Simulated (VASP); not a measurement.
# Hf2ZrTe6 (R-3) in VASP: a series of runs

Hf2ZrTe6 is run at these levels: PBE, PBE+D3(BJ); tasks: single point.

All numbers are computed with VASP 6.6.1; they aren't measurements. Logs are shortened: lines on timing, memory, paths and dates and some standing lists are left out, and cuts for length are marked.

### 1 The cell of the first run

Symmetry: R-3, No. 148, trigonal system. The conventional cell has a = 6.895 Å, b = 6.895 Å, c = 21.481 Å, α = 90.00°, β = 90.00°, γ = 120.00°. Within 3.8 Å of Zr (site symmetry -3) lie 6 Te at 2.92 Å. Hf (site symmetry 3) has 6 Te at 2.90 Å within 3.8 Å. Te (site symmetry 1) has 2 Hf at 2.90 Å and 1 Zr at 2.92 Å within 3.8 Å.

### 2 Single point, PBE

INCAR reads:

```
ALGO     = Normal         # electronic algorithm
EDIFF    = 1E-6           # SCF threshold, eV
ENCUT    = 500            # plane-wave cutoff, eV
GGA      = PE             # functional
GGA_COMPAT= F            
ISIF     = 2              # what is computed and relaxed
ISMEAR   = 0              # smearing method
LASPH    = T              # aspherical terms in the spheres
LCHARG   = F              # write CHGCAR
LREAL    = F              # projectors in reciprocal space
LWAVE    = F              # write WAVECAR
NBANDS   = 44             # bands
NELM     = 120            # most SCF steps
PREC     = Accurate       # precision mode
SIGMA    = 0.1            # smearing width, eV
```

KPOINTS reads:

```
k-points
0
Gamma
  6 6 6
```

POSCAR reads:

```
Hf2ZrTe6
1.0
    3.4474327023      1.9903761987      7.1603049000
   -3.4474327023      1.9903761987      7.1603049000
    0.0000000000     -3.9807523974      7.1603049000
Zr Hf Te
1 2 6
Direct
    0.0000000000      0.0000000000      0.0000000000
    0.3333540000      0.3333540000      0.3333540000
    0.6666460000      0.6666460000      0.6666460000
    0.0826810000      0.7472970000      0.4181890000
    0.4181890000      0.0826810000      0.7472970000
    0.7472970000      0.4181890000      0.0826810000
    0.9173190000      0.2527030000      0.5818110000
    0.2527030000      0.5818110000      0.9173190000
    0.5818110000      0.9173190000      0.2527030000
```

Potentials or basis: VASP PAW PBE potentials, release 64 (Zr_sv, Hf_pv, Te).

Started as:

```sh
> cat potpaw_PBE.64/Zr_sv/POTCAR potpaw_PBE.64/Hf_pv/POTCAR potpaw_PBE.64/Te/POTCAR > POTCAR
> mpirun -np 1 vasp_std > vasp.out
```

OUTCAR:

```text
EDIFF = 1E-6
   ENCUT = 500
   GGA = PE
   ISIF = 2
   ISMEAR = 0
   LASPH = T
   LREAL = F
   NELM = 120
   PREC = Accurate

 ion  position               nearest neighbor table
   1  0.000  0.000  0.000-   6 2.92   8 2.92   5 2.92   9 2.92   4 2.92   7 2.92
   2  0.333  0.333  0.333-   4 2.90   5 2.90   6 2.90   9 2.90   7 2.90   8 2.90
   3  0.667  0.667  0.667-   7 2.90   9 2.90   8 2.90   5 2.90   4 2.90   6 2.90
   4  0.083  0.747  0.418-   2 2.90   3 2.90   1 2.92
   5  0.418  0.083  0.747-   2 2.90   3 2.90   1 2.92
   6  0.747  0.418  0.083-   2 2.90   3 2.90   1 2.92
   7  0.917  0.253  0.582-   3 2.90   2 2.90   1 2.92
   8  0.253  0.582  0.917-   3 2.90   2 2.90   1 2.92
   9  0.582  0.917  0.253-   3 2.90   2 2.90   1 2.92

  LATTYP: Found a trigonal (rhomboedric) cell.
 ALAT       =     8.1924572571
 COS(alpha) =     0.6458451274

  Lattice vectors:

 A1 = (   3.4474327023,   1.9903761987,   7.1603049000)
 A2 = (  -3.4474327023,   1.9903761987,   7.1603049000)
 A3 = (   0.0000000000,  -3.9807523974,   7.1603049000)

Analysis of symmetry for initial positions (statically):
=====================================================================
 Subroutine PRICEL returns:
 Original cell was already a primitive cell.

 Routine SETGRP: Setting up the symmetry group for a
 trigonal (rhombohedral) supercell.

 Subroutine GETGRP returns: Found  6 space group operations
 (whereof  6 operations were pure point group operations)
 out of a pool of 12 trial point group operations.

The static configuration has the point symmetry S_6 .

Analysis of symmetry for dynamics (positions and initial velocities):
=====================================================================
 Subroutine PRICEL returns:
 Original cell was already a primitive cell.

 Routine SETGRP: Setting up the symmetry group for a
 trigonal (rhombohedral) supercell.

 Subroutine GETGRP returns: Found  6 space group operations
 (whereof  6 operations were pure point group operations)
 out of a pool of 12 trial point group operations.

The dynamic configuration has the point symmetry S_6 .

 Subroutine INISYM returns: Found  6 space group operations
 (whereof  6 operations are pure point group operations),
 and found     1 'primitive' translations

----------------------------------------------------------------------------------------

                                     Primitive cell

  volume of cell :     294.7907

  direct lattice vectors                    reciprocal lattice vectors
     3.447432702  1.990376199  7.160304900     0.145035464  0.083736264  0.046552952
    -3.447432702  1.990376199  7.160304900    -0.145035464  0.083736264  0.046552952
     0.000000000 -3.980752397  7.160304900     0.000000000 -0.167472528  0.046552952

  length of vectors
     8.192457257  8.192457257  8.192457257     0.173822395  0.173822395  0.173822395

  position of ions in fractional coordinates (direct lattice)
     0.000000000  0.000000000  0.000000000
     0.333354000  0.333354000  0.333354000
     0.666646000  0.666646000  0.666646000
     0.082681000  0.747297000  0.418189000
     0.418189000  0.082681000  0.747297000
     0.747297000  0.418189000  0.082681000
     0.917319000  0.252703000  0.581811000
     0.252703000  0.581811000  0.917319000
     0.581811000  0.917319000  0.252703000

  ion indices of the primitive-cell ions
   primitive index   ion index
                 1           1
                 2           2
                 3           3
                 4           4
                 5           5
                 6           6
                 7           7
                 8           8
                 9           9

----------------------------------------------------------------------------------------

 KPOINTS: k-points

Automatic generation of k-mesh.
 Grid dimensions read from file:
 generate k-points for:    6    6    6

 Generating k-lattice:

  Cartesian coordinates                     Fractional coordinates (reciprocal lattice)
     0.024172577  0.013956044  0.007758825     0.166666667  0.000000000  0.000000000
    -0.024172577  0.013956044  0.007758825     0.000000000  0.166666667  0.000000000
     0.000000000 -0.027912088  0.007758825     0.000000000  0.000000000  0.166666667

  Length of vectors
     0.028970399  0.028970399  0.028970399

  Shift w.r.t. Gamma in fractional coordinates (k-lattice)
     0.000000000  0.000000000  0.000000000

 Subroutine IBZKPT returns following result:
 ===========================================

 Found     40 irreducible k-points:

 Following reciprocal coordinates:
            Coordinates               Weight
  0.000000  0.000000  0.000000      1.000000
  0.166667  0.000000  0.000000      6.000000
  0.333333  0.000000  0.000000      6.000000
  0.500000 -0.000000  0.000000      3.000000
  0.166667  0.166667  0.000000      6.000000
  0.333333  0.166667  0.000000      6.000000
[... 16 lines left out ...]
  0.333333  0.333333  0.166667      6.000000
  0.500000  0.333333  0.166667      6.000000
 [... further k-points ...]
   k-points           NKPTS =     40   k-points in BZ     NKDIM =     40   number of bands    NBANDS=     44
   number of dos      NEDOS =    301   number of ions     NIONS =      9
   total plane-waves  NPLWV = 216000
   dimension x,y,z NGX =    60 NGY =   60 NGZ =   60
   dimension x,y,z NGXF=   120 NGYF=  120 NGZF=  120
   ions per type =               1   2   6
   NGX,Y,Z   is equivalent  to a cutoff of  12.18, 12.18, 12.18 a.u.
   NGXF,Y,Z  is equivalent  to a cutoff of  24.35, 24.35, 24.35 a.u.
 SYSTEM =  unknown system
   PREC   = accura    normal or accurate (medium, high low for compatibility)
   ISTART =      0    job   : 0-new  1-cont  2-samecut
   ICHARG =      2    charge: 1-file 2-atom 10-const
   ISPIN  =      1    spin polarized calculation?
   LNONCOLLINEAR =      F non collinear calculations
   LSORBIT =      F    spin-orbit coupling
   LASPH  =      T    aspherical Exc in radial PAW
   ENCUT  =  500.0 eV  36.75 Ry    6.06 a.u.  14.94 14.94 14.94*2*pi/ulx,y,z
   NELM   =    120;   NELMIN=  2; NELMDL= -5     # of ELM steps
   EDIFF  = 0.1E-05   stopping-criterion for ELM
   LREAL  =      F    real-space projection
   EDIFFG = 0.1E-04   stopping-criterion for IOM
   NSW    =      0    number of steps for IOM
   IBRION =     -1    ionic relax: 0-MD 1-quasi-New 2-CG
   NFREE  =      0    steps in history (QN), initial steepest desc. (CG)
   ISIF   =      2    stress and relaxation
   ISYM   =      2    0-nonsym 1-usesym 2-fastsym
   POTIM  = 0.5000    time-step for ionic-motion
   TEBEG  =    0.0;   TEEND  =   0.0 temperature during run
   PSTRESS=    0.0 pullay stress
   NELECT =      68.0000    total number of electrons
   NUPDOWN=      -1.0000    fix difference up-down
   EMIN   =  10.00;   EMAX   =-10.00  energy-range for DOS
   EFERMI =   0.00;   METHOD = LEGACY
   ISMEAR =     0;   SIGMA  =   0.10  broadening in eV -4-tet -1-fermi 0-gaus
   EFERMI_NEDOS =   21; number of points for ismear=-14 and -15
   IALGO  =     38    algorithm
   IMIX   =      4    mixing-type and parameters
     AMIX     =   0.40;   BMIX     =  1.00
     AMIX_MAG =   1.60;   BMIX_MAG =  1.00
  volume/ion in A,a.u.               =      32.75       221.04
  Fermi-wavevector in a.u.,A,eV,Ry     =   1.004014  1.897312 13.715281  1.008045
  Thomas-Fermi vector in A             =   2.136603
   LORBIT       =      0    0 simple, 1 ext, 2 COOP (PROOUT), +10 PAW based schemes
   GGA     = PE    functional components
   LHFCALC =     F    Hartree Fock is set to
   AEXX    =    0.0000 exact exchange contribution
   IVDW    =     0    specifies the selected vdW correction
   LEPSILON=     F    determine dielectric tensor
   LRPA    =     F    only Hartree local field effects (RPA)
 non-spin polarized calculation
 Gauss-broadening in eV      SIGMA  =   0.10
  energy-cutoff  :      500.00
  volume of cell :      294.79
 maximum number of plane-waves:      7516
   NGX = 29   NGY = 29   NGZ = 29

 number of electron      68.0000000 magnetization

 Free energy of the ion-electron system (eV)
  ---------------------------------------------------
  ext. energy  EPLUGINS =         0.00000000
  ---------------------------------------------------
  free energy    TOTEN  =       -54.87142616 eV

  energy without entropy =      -54.86378533  energy(sigma->0) =      -54.86760574

 E-fermi :   4.9539     XC(G=0):  -9.1008

 val. band max:        4.9111602061   @ k =  -0.3333   0.1667   0.1667
 cond. band min:       4.9929167647   @ k =  -0.3333   0.3333   0.0000
 fundamental gap:      0.0817565586
 Fermi energy:         4.9539107171

 k-point     1 :       0.0000    0.0000    0.0000
  band No.  band energies     occupation
      1     -44.8000      2.00000
      2     -26.6738      2.00000
      3     -26.6738      2.00000
      4     -26.6447      2.00000
      5     -26.6447      2.00000
      6     -26.6162      2.00000
[... 36 lines left out ...]
     43       6.8924      0.00000
     44       8.5192      0.00000

 k-point     2 :       0.1667    0.0000    0.0000
  band No.  band energies     occupation
      1     -44.8000      2.00000
      2     -26.6745      2.00000
      3     -26.6724      2.00000
      4     -26.6461      2.00000
      5     -26.6440      2.00000
      6     -26.6155      2.00000
[... 36 lines left out ...]
     43       7.2446      0.00000
     44       8.1393      0.00000

 k-point     3 :       0.3333    0.0000    0.0000
  band No.  band energies     occupation
      1     -44.8000      2.00000
      2     -26.6758      2.00000
      3     -26.6689      2.00000
      4     -26.6496      2.00000
      5     -26.6428      2.00000
      6     -26.6139      2.00000
[... 976 lines left out ...]
     43       7.2805      0.00000
     44       8.1111      0.00000

 k-point    24 :       0.5000    0.3333    0.1667
  band No.  band energies     occupation
      1     -44.8000      2.00000
      2     -26.6756      2.00000
      3     -26.6696      2.00000
      4     -26.6489      2.00000
      5     -26.6429      2.00000
      6     -26.6144      2.00000
[... 36 lines left out ...]
     43       7.4082      0.00000
     44       8.0040      0.00000

 [... further k-points ...]

------------------------ aborting loop because EDIFF is reached ----------------------------------------

  FORCE on cell =-STRESS in cart. coord.  units (eV):
  Direction    XX          YY          ZZ          XY          YZ          ZX
  --------------------------------------------------------------------------------------
  -------------------------------------------------------------------------------------
  Total       -0.1656564     -0.1656564     -0.0979524      0.0000000     -0.0000000      0.0000000
  in kB       -0.9003367     -0.9003367     -0.5323680      0.0000001     -0.0000000      0.0000000
  external PRESSURE =      -0.7776805 kB  Pullay stress =       0.0000000 kB

 VOLUME and BASIS-vectors are now :
 -----------------------------------------------------------------------------
  energy-cutoff  :      500.00
  volume of cell :      294.79
      direct lattice vectors                 reciprocal lattice vectors
     3.447432702  1.990376199  7.160304900     0.145035464  0.083736264  0.046552952
    -3.447432702  1.990376199  7.160304900    -0.145035464  0.083736264  0.046552952
     0.000000000 -3.980752397  7.160304900     0.000000000 -0.167472528  0.046552952

 POSITION                                       TOTAL-FORCE (eV/Angst)
 -----------------------------------------------------------------------------------
      0.00000      0.00000      0.00000        -0.000000     -0.000000     -0.000000
      0.00000      0.00000      7.16075        -0.000000     -0.000000     -0.000022
      0.00000      0.00000     14.32017        -0.000000     -0.000000      0.000022
     -2.29122     -0.01274      8.93726         0.008632     -0.014929     -0.005564
      1.15664     -1.97788      8.93726         0.008612      0.014940     -0.005564
      1.13458      1.99062      8.93726        -0.017245     -0.000012     -0.005564
      2.29122      0.01274     12.54366        -0.008632      0.014929      0.005564
     -1.13458     -1.99062     12.54366         0.017245      0.000012      0.005564
     -1.15664      1.97788     12.54366        -0.008612     -0.014940      0.005564
 -----------------------------------------------------------------------------------
    total drift:                                0.000000      0.000000      0.000000

  FREE ENERGIE OF THE ION-ELECTRON SYSTEM (eV)
  ---------------------------------------------------
  free  energy   TOTEN  =       -54.8714261597 eV

  energy  without entropy=      -54.8637853287  energy(sigma->0) =      -54.86760574
```

Wall time 20 min (1 thread of Oxide Virtual Turin-like, shared host); peak memory 0.74 GiB.

Results:

- Free energy: -54.8714 eV
- Pressure: -0.1 GPa
- Largest force: 0.018 eV/Å
- Band gap on the k mesh: zero (bands 34 and 35 overlap by 0.52 eV)

Forces in eV/Å, atoms in the order of the input:
```
Zr   0.000  0.000  0.000
Hf   0.000  0.000  0.000
Hf   0.000  0.000  0.000
Te   0.009 -0.015 -0.006
Te   0.009  0.015 -0.006
Te  -0.017  0.000 -0.006
Te  -0.009  0.015  0.006
Te   0.017  0.000  0.006
Te  -0.009 -0.015  0.006
```

Caveat: spin-orbit coupling is left out, which moves the levels of the heavy elements.

### 3 Single point, PBE+D3(BJ)

INCAR reads:

```
SYSTEM = Hf2ZrTe6
  PREC = Accurate
  ENCUT = 500
  EDIFF = 1E-6
  ISMEAR = 0
  SIGMA = 0.1
  LREAL = .False.
  LASPH = .True.
  NELM = 120
  ALGO = Normal
  ISIF = 2
  LWAVE = .False.
  LCHARG = .True.
  GGA = PE
  IVDW = 12
  LELF = .True.
  LVHAR = .True.
  NBANDS = 44
  GGA_COMPAT = .False.
```

KPOINTS reads:

```
Automatic mesh
0
Gamma
  6 6 6
  0 0 0
```

POSCAR is that of step 2.

Potentials or basis: VASP PAW PBE potentials, release 64 (Zr_sv, Hf_pv, Te).

Started as:

```sh
> cat potpaw_PBE.64/Zr_sv/POTCAR potpaw_PBE.64/Hf_pv/POTCAR potpaw_PBE.64/Te/POTCAR > POTCAR
> mpirun -np 1 vasp_std > vasp.out
```

Run time: 17 min. Hardware: 1 thread of Oxide Virtual Turin-like, shared host; peak memory 0.74 GiB.

It converged, with:

* Free energy: -58.5154 eV
* Pressure: -2.1 GPa
* Largest force: 0.018 eV/Å
* Band gap on the k mesh: zero (bands 34 and 35 overlap by 0.52 eV)
* Dispersion energy per atom: -0.405 eV

Forces in eV/Å, atoms in the order of the input:
```
Zr   0.000  0.000  0.000
Hf   0.000  0.000  0.000
Hf   0.000  0.000  0.000
Te   0.009 -0.016 -0.002
Te   0.009  0.016 -0.002
Te  -0.018  0.000 -0.002
Te  -0.009  0.016  0.002
Te   0.018  0.000  0.002
Te  -0.009 -0.016  0.002
```

Levels at points of the mesh, in eV from the Fermi level:
| k point | band 31 | band 32 | band 33 | band 34 | band 35 | band 36 | band 37 | band 38 |
| --- | --- | --- | --- | --- | --- | --- | --- | --- |
| (0.00, 0.00, 0.00) | -2.04 | -0.31 | 0.39 | 0.39 | 0.71 | 0.82 | 0.82 | 1.49 |
| (0.50, 0.00, 0.00) | -1.32 | -0.96 | -0.91 | -0.90 | -0.12 | 0.78 | 0.98 | 1.44 |
| (0.50, 0.50, 0.00) | -1.68 | -1.16 | -1.12 | -1.10 | 0.09 | 0.88 | 1.09 | 1.30 |
| (0.50, 0.50, 0.50) | -2.02 | -2.02 | 0.28 | 0.28 | 0.81 | 0.81 | 1.11 | 1.53 |

Caveat: spin-orbit coupling is left out, which moves the levels of the heavy elements.

The gap in the log of VASP goes by the Fermi energy; the results here count the filled bands.